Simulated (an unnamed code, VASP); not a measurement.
## Two plane-wave programs on HfN

```
CELL_PARAMETERS angstrom
3.20005 0.00000 0.00000
0.00000 3.20005 0.00000
0.00000 0.00000 20.52560
ATOMIC_POSITIONS crystal
Hf 0.25000 0.25000 0.39605
Hf 0.75000 0.75000 0.50000
Hf 0.25000 0.25000 0.60395
N 0.75000 0.75000 0.38538
N 0.25000 0.25000 0.50000
N 0.75000 0.75000 0.61462
```

Alike in both runs: functional r2SCAN; k mesh 13 × 13 × 1; occupations fermi-dirac, width 0.1 eV; no spin polarisation.

The unnamed code relaxed the structure, and its values are those at the end. VASP's run is a single point on that final structure, the one shown.

|  | VASP | unnamed code |
| --- | --- | --- |
| version | VASP 6.6.1 | unnamed code |
| potentials or method | VASP PAW PBE potentials, release 64 (Hf_pv, N) | PAW with the unnamed code's default frozen-core files, scalar-relativistic |
| plane-wave cutoff (eV) | 520 | 500 |
| valence electrons in the cell | 45 | 93 |

|  | VASP | unnamed code | unnamed code less VASP |
| --- | --- | --- | --- |
| rms of the force components (eV/Å) | 0.037 | 0.004 | -0.0335 |

VASP's potentials were made for PBE, not for r2SCAN. VASP's potentials hold 45 valence electrons a cell and the unnamed code's 93, so a difference there can come from the potentials and not from the codes. The unnamed code's warnings: stress scf threshold loose.

Neither program's run includes spin-orbit coupling.

How long it took:

|  | unnamed code | VASP |
| --- | --- | --- |
| wall time | 180 s | not given |
| run on | 2 threads | 1 core |
| processor | Intel Xeon Platinum 8259CL (Skylake/Cascade Lake) | Intel Xeon 6975P-C (Granite Rapids) |
| launch command | `dft run input.yaml --threads 2 --pin off --max-ram 4096MiB --backend cpu --events-out ev --progress --plain --runs-dir out` | `mpirun -np 1 vasp_std > vasp.out` |

Each run was timed once on a shared host, so it is rough. The unnamed code's time covers its whole relaxation, of 5 steps. The unnamed code was a development build.
